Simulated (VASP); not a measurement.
Set up this calculation in VASP 6.6.1, as the native input.

- Task: single point
- Functional: PBEsol
- Dispersion: D3(BJ)
- Potentials or basis: VASP PAW PBE potentials, release 64 (C)
- Cutoff: 520 eV
- k mesh: 18 × 18 × 18
- Occupations: gaussian, width 0.03 eV
- Spin: no spin polarisation
- Dipole correction: no
- Further INCAR settings: ALGO = Normal; EDIFF = 1e-07; NBANDS = 11

The structure of C lies in POSCAR:

```
C
1.0
    0.0000000000      2.1570891037      3.5804518934
    1.2462202681      0.0000000000      3.5804518934
    1.2462202681      2.1570891037      0.0000000000
C
2
Direct
    0.1667066167      0.8332933833      0.1667066167
    0.8332933833      0.1667066167      0.8332933833
```

The input as run:

INCAR

```
SYSTEM = C
PREC = Accurate ; ENCUT = 520
EDIFF = 1E-7 ; ISMEAR = 0
SIGMA = 0.03 ; LREAL = .False.
LASPH = .True. ; NELM = 80
ALGO = Normal ; ISIF = 2
LWAVE = .False. ; LCHARG = .False.
GGA = PS ; IVDW = 12
NBANDS = 11
```

KPOINTS

```
regular mesh
0
Gamma
  18 18 18
  0 0 0
```

Potentials or basis: VASP PAW PBE potentials, release 64 (C).

Run with:

```bash
$ cat potpaw_PBE.64/C/POTCAR > POTCAR
$ mpirun -np 1 vasp_std > vasp.out
```

Results of the run:

```
Pressure                   : -10.3 GPa
Largest force              : 0.006 eV/Å
Dispersion energy per atom : -0.102 eV
```

Caveat: the stress differs along the axes, from -15 to -2 GPa; the PAW data sets were made with another functional, which shifts forces and pressure a little.

It took 2.1 min on 1 thread of Intel(R) Xeon(R) Platinum 8488C (Sapphire Rapids), on a shared host, peak memory 0.27 GiB.
